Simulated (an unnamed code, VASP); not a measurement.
ScAsSe4 in VASP and in the unnamed code

```xyz
6
Lattice="2.3046 1.3306 7.6548 -2.3046 1.3306 7.6548 0.0000 -2.6612 7.6548" Properties=species:S:1:pos:R:3 pbc="T T T"
Sc    0.0000    0.0000   11.4821
As    0.0000    0.0000    0.0000
Se    0.0000    0.0000    8.6351
Se    0.0000    0.0000   20.1031
Se    0.0000    0.0000    2.8612
Se    0.0000    0.0000   14.3292
```

Change from the starting cell: species swapped into the Mg4SiGe type (R-3m, No. 166).

Alike in both runs: functional PBE; k mesh 3 × 3 × 3; occupations gaussian, width 0.15 eV; no spin polarisation.

The unnamed code relaxed the structure, and its values are those at the end. VASP's run is a single point on that final structure, the one shown.

```csv
,VASP,unnamed code
version,VASP 6.6.1,unnamed code
potentials or method,"VASP PAW PBE potentials, release 64 (Sc_sv, As, Se)","scalar-relativistic, plane waves, PAW"
plane-wave cutoff (eV),500,420
valence electrons in the cell,40,90
```

```csv
,VASP,unnamed code,unnamed code less VASP
gap on the k mesh at the Fermi level (eV),none,none,-
pressure (GPa),0.4,0.3,-0.09
rms of the force components (eV/Å),0.020,0.022,+0.0023
```

A gap of «none» marks a metal or a gap that the smearing closes. The functional is the same, so the differences come from potentials, cutoffs and numerics. VASP's potentials hold 40 valence electrons a cell and the unnamed code's 90, so a difference there can come from the potentials and not from the codes.

The k mesh is coarse, so the values compare programs but aren't converged.

Time and hardware:

- unnamed code: 14 s of wall time on 1 thread of an Intel Xeon 6975P-C (Granite Rapids), started by `dft run input.yaml --threads 1 --pin off --max-ram 2560MiB --backend cpu --events-out ev --progress --plain --runs-dir out`.

Each time is that of a single run on a shared host, so it is rough. The unnamed code's time covers its whole relaxation, of 5 steps. The unnamed code was a development build. These times show the scale of the cost.
